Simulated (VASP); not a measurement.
# Ta2N (P-31m) in VASP: single point with r2SCAN+rVV10

Aim: the single point of Ta2N with r2SCAN+rVV10.

Everything below comes from runs of VASP 6.6.1. Logs are shortened: lines on timing, memory, paths and dates and some standing lists are left out, and cuts for length are marked.

### 1 The cell of the first run

It takes space group P-31m (No. 162, trigonal). The conventional cell has a = 5.297 Å, b = 5.297 Å, c = 4.939 Å, α = 90.00°, β = 90.00°, γ = 120.00°. Within 2.8 Å of Ta (site symmetry m) lie 3 N at 2.15 to 2.16 Å. Within 2.9 Å of N (site symmetry 32) lie 6 Ta at 2.16 Å. Within 2.8 Å of N (site symmetry -3m) lie 6 Ta at 2.15 Å.

### 2 Single point, r2SCAN+rVV10

POSCAR

```
Ta2N
1.0
    5.2965720500      0.0000000000      0.0000000000
   -2.6482860300      4.5869659500      0.0000000000
    0.0000000000      0.0000000000      4.9391825700
Ta N
6 3
Direct
    0.6663616800      0.6663616800      0.7536182600
    0.0000000000      0.3336383200      0.7536182600
    0.3336383200      0.0000000000      0.7536182600
    0.3336383200      0.3336383200      0.2463817400
    0.0000000000      0.6663616800      0.2463817400
    0.6663616800      0.0000000000      0.2463817400
    0.6666666700      0.3333333300      0.5000000000
    0.3333333300      0.6666666700      0.5000000000
    0.0000000000      0.0000000000      0.0000000000
```

INCAR.step1

```
SYSTEM = Ta2N
PREC = Accurate ; ENCUT = 660
ISMEAR = 0 ; SIGMA = 0.1
LREAL = .False. ; LASPH = .True.
NELM = 120 ; NBANDS = 50
GGA = PE ; ALGO = Normal
EDIFF = 1E-5 ; LWAVE = .True.
LCHARG = .False. ; GGA_COMPAT = .False.
```

INCAR.step2

```
SYSTEM = Ta2N
PREC = Accurate ; ENCUT = 660
EDIFF = 1E-6 ; ISMEAR = 0
SIGMA = 0.1 ; LREAL = .False.
LASPH = .True. ; NELM = 120
ALGO = Normal ; ISIF = 2
LWAVE = .False. ; LCHARG = .False.
METAGGA = R2SCAN ; LMIXTAU = .True.
LUSE_VDW = .True. ; IVDW_NL = 2
BPARAM = 11.95 ; CPARAM = 0.0093
NBANDS = 50 ; ISTART = 1
GGA_COMPAT = .False.
```

KPOINTS

```
Automatic mesh
0
Gamma
  6 6 4
  0 0 0
```

Potentials or basis: VASP PAW PBE potentials, release 64 (Ta_pv, N).

Started as:

```console
$ cat potpaw_PBE.64/Ta_pv/POTCAR potpaw_PBE.64/N/POTCAR > POTCAR
$ cp INCAR.step1 INCAR
$ mpirun -np 1 vasp_std > vasp.out
$ cp INCAR.step2 INCAR
$ mpirun -np 1 vasp_std > vasp.out
```

OUTCAR:

```text
SYSTEM = Ta2N
   PREC = Accurate
   ENCUT = 660
   EDIFF = 1E-6
   ISMEAR = 0
   LREAL = .False.
   LASPH = .True.
   NELM = 120
   ISIF = 2
   METAGGA = R2SCAN
   IVDW_NL = 2
   BPARAM = 11.95
   ISTART = 1

 ion  position               nearest neighbor table
   1  0.666  0.666  0.754-   9 2.15   8 2.16   7 2.16   4 3.00   5 3.01   6 3.01   2 3.06   3 3.06
                             2 3.06   3 3.06   3 3.06   2 3.06   4 3.06   5 3.07   6 3.07
   2  0.000  0.334  0.754-   9 2.15   7 2.16   8 2.16   5 3.00   6 3.01   4 3.01   3 3.06   1 3.06
                             3 3.06   1 3.06   1 3.06   3 3.06   5 3.06   6 3.07   4 3.07
   3  0.334  0.000  0.754-   9 2.15   8 2.16   7 2.16   6 3.00   5 3.01   4 3.01   2 3.06   2 3.06
                             1 3.06   1 3.06   1 3.06   2 3.06   6 3.06   5 3.07   4 3.07
   4  0.334  0.334  0.246-   9 2.15   7 2.16   8 2.16   1 3.00   2 3.01   3 3.01   5 3.06   6 3.06
                             5 3.06   6 3.06   6 3.06   5 3.06   1 3.06   2 3.07   3 3.07
   5  0.000  0.666  0.246-   9 2.15   8 2.16   7 2.16   2 3.00   3 3.01   1 3.01   6 3.06   4 3.06
                             6 3.06   4 3.06   4 3.06   6 3.06   2 3.06   3 3.07   1 3.07
   6  0.666  0.000  0.246-   9 2.15   7 2.16   8 2.16   3 3.00   2 3.01   1 3.01   5 3.06   5 3.06
                             4 3.06   4 3.06   4 3.06   5 3.06   3 3.06   2 3.07   1 3.07
   7  0.667  0.333  0.500-   2 2.16   6 2.16   5 2.16   3 2.16   4 2.16   1 2.16
   8  0.333  0.667  0.500-   5 2.16   3 2.16   2 2.16   6 2.16   1 2.16   4 2.16
   9  0.000  0.000  0.000-   1 2.15   4 2.15   3 2.15   6 2.15   5 2.15   2 2.15

  LATTYP: Found a hexagonal cell.
 ALAT       =     5.2965720500
 C/A-ratio  =     0.9325243806

  Lattice vectors:

 A1 = (   5.2965720500,   0.0000000000,   0.0000000000)
 A2 = (  -2.6482860300,   4.5869659500,   0.0000000000)
 A3 = (   0.0000000000,   0.0000000000,   4.9391825700)

Analysis of symmetry for initial positions (statically):
=====================================================================
 Subroutine PRICEL returns:
 Original cell was already a primitive cell.

 Routine SETGRP: Setting up the symmetry group for a
 hexagonal supercell.

 Subroutine GETGRP returns: Found 12 space group operations
 (whereof 12 operations were pure point group operations)
 out of a pool of 24 trial point group operations.

The static configuration has the point symmetry D_3d.

Analysis of symmetry for dynamics (positions and initial velocities):
=====================================================================
 Subroutine PRICEL returns:
 Original cell was already a primitive cell.

 Routine SETGRP: Setting up the symmetry group for a
 hexagonal supercell.

 Subroutine GETGRP returns: Found 12 space group operations
 (whereof 12 operations were pure point group operations)
 out of a pool of 24 trial point group operations.

The dynamic configuration has the point symmetry D_3d.

 Subroutine INISYM returns: Found 12 space group operations
 (whereof 12 operations are pure point group operations),
 and found     1 'primitive' translations

----------------------------------------------------------------------------------------

                                     Primitive cell

  volume of cell :     119.9984

  direct lattice vectors                    reciprocal lattice vectors
     5.296572050  0.000000000  0.000000000     0.188801359  0.109004515  0.000000000
    -2.648286030  4.586965950  0.000000000     0.000000000  0.218009031  0.000000000
     0.000000000  0.000000000  4.939182570     0.000000000  0.000000000  0.202462652

  length of vectors
     5.296572050  5.296572054  4.939182570     0.218009031  0.218009031  0.202462652

  position of ions in fractional coordinates (direct lattice)
     0.666361680  0.666361680  0.753618260
     0.000000000  0.333638320  0.753618260
     0.333638320  0.000000000  0.753618260
     0.333638320  0.333638320  0.246381740
     0.000000000  0.666361680  0.246381740
     0.666361680  0.000000000  0.246381740
     0.666666670  0.333333330  0.500000000
     0.333333330  0.666666670  0.500000000
     0.000000000  0.000000000  0.000000000

  ion indices of the primitive-cell ions
   primitive index   ion index
                 1           1
                 2           2
                 3           3
                 4           4
                 5           5
                 6           6
                 7           7
                 8           8
                 9           9

----------------------------------------------------------------------------------------

 KPOINTS: Automatic mesh

Automatic generation of k-mesh.
 Grid dimensions read from file:
 generate k-points for:    6    6    4

 Generating k-lattice:

  Cartesian coordinates                     Fractional coordinates (reciprocal lattice)
     0.031466893  0.018167419  0.000000000     0.166666667  0.000000000  0.000000000
     0.000000000  0.036334838  0.000000000     0.000000000  0.166666667  0.000000000
     0.000000000  0.000000000  0.050615663     0.000000000  0.000000000  0.250000000

  Length of vectors
     0.036334838  0.036334838  0.050615663

  Shift w.r.t. Gamma in fractional coordinates (k-lattice)
     0.000000000  0.000000000  0.000000000

 Subroutine IBZKPT returns following result:
 ===========================================

 Found     24 irreducible k-points:

 Following reciprocal coordinates:
            Coordinates               Weight
  0.000000  0.000000  0.000000      1.000000
  0.166667  0.000000  0.000000      6.000000
  0.333333  0.000000  0.000000      6.000000
  0.500000  0.000000  0.000000      3.000000
  0.166667  0.166667  0.000000      6.000000
  0.333333  0.166667  0.000000     12.000000
[... 16 lines left out ...]
  0.333333  0.166667  0.500000     12.000000
  0.333333  0.333333  0.500000      2.000000
   k-points           NKPTS =     24   k-points in BZ     NKDIM =     24   number of bands    NBANDS=     50
   number of dos      NEDOS =    301   number of ions     NIONS =      9
   total plane-waves  NPLWV =  96768
   dimension x,y,z NGX =    48 NGY =   48 NGZ =   42
   dimension x,y,z NGXF=    96 NGYF=   96 NGZF=   84
   ions per type =               6   3
   NGX,Y,Z   is equivalent  to a cutoff of  15.07, 15.07, 14.14 a.u.
   NGXF,Y,Z  is equivalent  to a cutoff of  30.13, 30.13, 28.27 a.u.
 SYSTEM =  Ta2N
   PREC   = accura    normal or accurate (medium, high low for compatibility)
   ISTART =      1    job   : 0-new  1-cont  2-samecut
   ICHARG =      0    charge: 1-file 2-atom 10-const
   ISPIN  =      1    spin polarized calculation?
   LNONCOLLINEAR =      F non collinear calculations
   LSORBIT =      F    spin-orbit coupling
   LASPH  =      T    aspherical Exc in radial PAW
   ENCUT  =  660.0 eV  48.51 Ry    6.96 a.u.  11.09 11.09 10.35*2*pi/ulx,y,z
   NELM   =    120;   NELMIN=  2; NELMDL=  0     # of ELM steps
   EDIFF  = 0.1E-05   stopping-criterion for ELM
   LREAL  =      F    real-space projection
   EDIFFG = 0.1E-04   stopping-criterion for IOM
   NSW    =      0    number of steps for IOM
   IBRION =     -1    ionic relax: 0-MD 1-quasi-New 2-CG
   NFREE  =      0    steps in history (QN), initial steepest desc. (CG)
   ISIF   =      2    stress and relaxation
   ISYM   =      2    0-nonsym 1-usesym 2-fastsym
   POTIM  = 0.5000    time-step for ionic-motion
   TEBEG  =    0.0;   TEEND  =   0.0 temperature during run
   PSTRESS=    0.0 pullay stress
   NELECT =      81.0000    total number of electrons
   NUPDOWN=      -1.0000    fix difference up-down
   EMIN   =  10.00;   EMAX   =-10.00  energy-range for DOS
   EFERMI =   0.00;   METHOD = LEGACY
   ISMEAR =     0;   SIGMA  =   0.10  broadening in eV -4-tet -1-fermi 0-gaus
   EFERMI_NEDOS =   21; number of points for ismear=-14 and -15
   IALGO  =     38    algorithm
   IMIX   =      4    mixing-type and parameters
     AMIX     =   0.40;   BMIX     =  1.00
     AMIX_MAG =   1.60;   BMIX_MAG =  1.00
  volume/ion in A,a.u.               =      13.33        89.98
  Fermi-wavevector in a.u.,A,eV,Ry     =   1.436078  2.713794 28.059565  2.062320
  Thomas-Fermi vector in A             =   2.555306
   LORBIT       =      0    0 simple, 1 ext, 2 COOP (PROOUT), +10 PAW based schemes
   METAGGA = R2SCAN    functional components
   LHFCALC =     F    Hartree Fock is set to
   AEXX    =    0.0000 exact exchange contribution
   IVDW_NL    =     2    kernel type
   BPARAM     =11.9500
   IVDW    =     0    specifies the selected vdW correction
   LEPSILON=     F    determine dielectric tensor
   LRPA    =     F    only Hartree local field effects (RPA)
 non-spin polarized calculation
 Gauss-broadening in eV      SIGMA  =   0.10
  energy-cutoff  :      660.00
  volume of cell :      120.00
 maximum number of plane-waves:      4641
 NGX is ok and might be reduce to    48

 number of electron      80.9999998 magnetization

 Free energy of the ion-electron system (eV)
  ---------------------------------------------------
  ext. energy  EPLUGINS =         0.00000000
  ---------------------------------------------------
  free energy    TOTEN  =      -327.02021588 eV

  energy without entropy =     -327.01060241  energy(sigma->0) =     -327.01540915

 E-fermi :   7.4086     XC(G=0): -14.0735

 val. band max:        7.3796423795   @ k =   0.1667   0.1667   0.0000
 cond. band min:       7.4206801245   @ k =   0.0000   0.0000   0.0000
 fundamental gap:      0.0410377450
 Fermi energy:         7.4085687986

 k-point     1 :       0.0000    0.0000    0.0000
  band No.  band energies     occupation
      1     -29.5998      2.00000
      2     -29.2183      2.00000
      3     -29.0482      2.00000
      4     -29.0482      2.00000
      5     -29.0193      2.00000
      6     -29.0193      2.00000
[... 42 lines left out ...]
     49      10.6039      0.00000
     50      11.1448      0.00000

 k-point     2 :       0.1667    0.0000    0.0000
  band No.  band energies     occupation
      1     -29.5730      2.00000
      2     -29.2451      2.00000
      3     -29.1042      2.00000
      4     -29.0968      2.00000
      5     -29.0531      2.00000
      6     -28.9753      2.00000
[... 42 lines left out ...]
     49      10.3798      0.00000
     50      10.8915      0.00000

 k-point     3 :       0.3333    0.0000    0.0000
  band No.  band energies     occupation
      1     -29.5036      2.00000
      2     -29.2806      2.00000
      3     -29.1280      2.00000
      4     -29.1032      2.00000
      5     -29.1009      2.00000
      6     -28.9931      2.00000
[... 42 lines left out ...]
     49      10.5217      0.00000
     50      11.0837      0.00000

 k-point     4 :       0.5000    0.0000    0.0000
  band No.  band energies     occupation
      1     -29.4579      2.00000
      2     -29.2826      2.00000
      3     -29.1397      2.00000
      4     -29.1367      2.00000
      5     -29.0947      2.00000
      6     -28.9552      2.00000
[... 999 lines left out ...]
 k-point    23 :       0.3333    0.1667    0.5000
  band No.  band energies     occupation
      1     -29.4274      2.00000
      2     -29.3982      2.00000
      3     -29.2741      2.00000
      4     -29.1370      2.00000
      5     -29.0312      2.00000
      6     -28.9535      2.00000
[... 42 lines left out ...]
     49      10.6100      0.00000
     50      11.0426      0.00000

 k-point    24 :       0.3333    0.3333    0.5000
  band No.  band energies     occupation
      1     -29.4114      2.00000
      2     -29.3363      2.00000
      3     -29.3363      2.00000
      4     -29.0974      2.00000
      5     -29.0974      2.00000
      6     -28.9914      2.00000
[... 42 lines left out ...]
     49      10.5282      0.00000
     50      10.5282      0.00000

------------------------ aborting loop because EDIFF is reached ----------------------------------------

  FORCE on cell =-STRESS in cart. coord.  units (eV):
  Direction    XX          YY          ZZ          XY          YZ          ZX
  --------------------------------------------------------------------------------------
  -------------------------------------------------------------------------------------
  Total       -0.8964205     -0.8964205     -1.3304875      0.0000000      0.0000000      0.0000000
  in kB      -11.9686974    -11.9686974    -17.7642103      0.0000000      0.0000000      0.0000000
  external PRESSURE =     -13.9005351 kB  Pullay stress =       0.0000000 kB

 VOLUME and BASIS-vectors are now :
 -----------------------------------------------------------------------------
  energy-cutoff  :      660.00
  volume of cell :      120.00
      direct lattice vectors                 reciprocal lattice vectors
     5.296572050  0.000000000  0.000000000     0.188801359  0.109004515  0.000000000
    -2.648286030  4.586965950  0.000000000     0.000000000  0.218009031  0.000000000
     0.000000000  0.000000000  4.939182570     0.000000000  0.000000000  0.202462652

 POSITION                                       TOTAL-FORCE (eV/Angst)
 -----------------------------------------------------------------------------------
      1.76472      3.05658      3.72226         0.011572      0.020044      0.020551
     -0.88357      1.53039      3.72226         0.011572     -0.020044      0.020551
      1.76714      0.00000      3.72226        -0.023145      0.000000      0.020551
      0.88357      1.53039      1.21692        -0.011572     -0.020044     -0.020551
     -1.76472      3.05658      1.21692        -0.011572      0.020044     -0.020551
      3.52943      0.00000      1.21692         0.023145      0.000000     -0.020551
      2.64829      1.52899      2.46959        -0.000000      0.000000     -0.000000
     -0.00000      3.05798      2.46959         0.000000      0.000000     -0.000000
      0.00000      0.00000      0.00000        -0.000000      0.000000      0.000000
 -----------------------------------------------------------------------------------
    total drift:                               -0.000000      0.000000     -0.000000

  FREE ENERGIE OF THE ION-ELECTRON SYSTEM (eV)
  ---------------------------------------------------
  free  energy   TOTEN  =      -327.0202158776 eV

  energy  without entropy=     -327.0106024147  energy(sigma->0) =     -327.01540915
```

Wall time 18 min (1 thread of Oxide Virtual Turin-like, shared host); peak memory 0.73 GiB.

What came out:

```
Free energy            : -327.0202 eV
Pressure               : -1.4 GPa
Largest force          : 0.031 eV/Å
Band gap on the k mesh : zero (an odd number of electrons rules out a gap without spin polarisation)
```

Forces on the atoms (eV/Å):
```
Ta   0.012  0.020  0.021
Ta   0.012 -0.020  0.021
Ta  -0.023  0.000  0.021
Ta  -0.012 -0.020 -0.021
Ta  -0.012  0.020 -0.021
Ta   0.023  0.000 -0.021
N    0.000  0.000  0.000
N    0.000  0.000  0.000
N    0.000  0.000  0.000
```

Levels at points of the mesh, in eV from the Fermi level:
| k point | band 39 | band 40 | band 41 | band 42 | band 43 | band 44 |
| --- | --- | --- | --- | --- | --- | --- |
| (0.00, 0.00, 0.00) | -0.49 | -0.49 | -0.39 | 0.01 | 0.01 | 0.86 |
| (0.50, 0.00, 0.00) | -1.52 | 0.41 | 0.67 | 1.07 | 1.12 | 1.94 |
| (0.00, 0.00, 0.50) | -1.45 | -1.45 | -0.90 | 0.72 | 0.72 | 1.03 |
| (0.50, 0.00, 0.50) | -1.22 | -0.81 | -0.15 | 0.22 | 0.25 | 0.66 |

Caveat: the PAW data sets were made with another functional, which shifts forces and pressure a little; spin-orbit coupling is left out, which moves the levels of the heavy elements.

The gap in the log of VASP goes by the Fermi energy; the results here count the filled bands.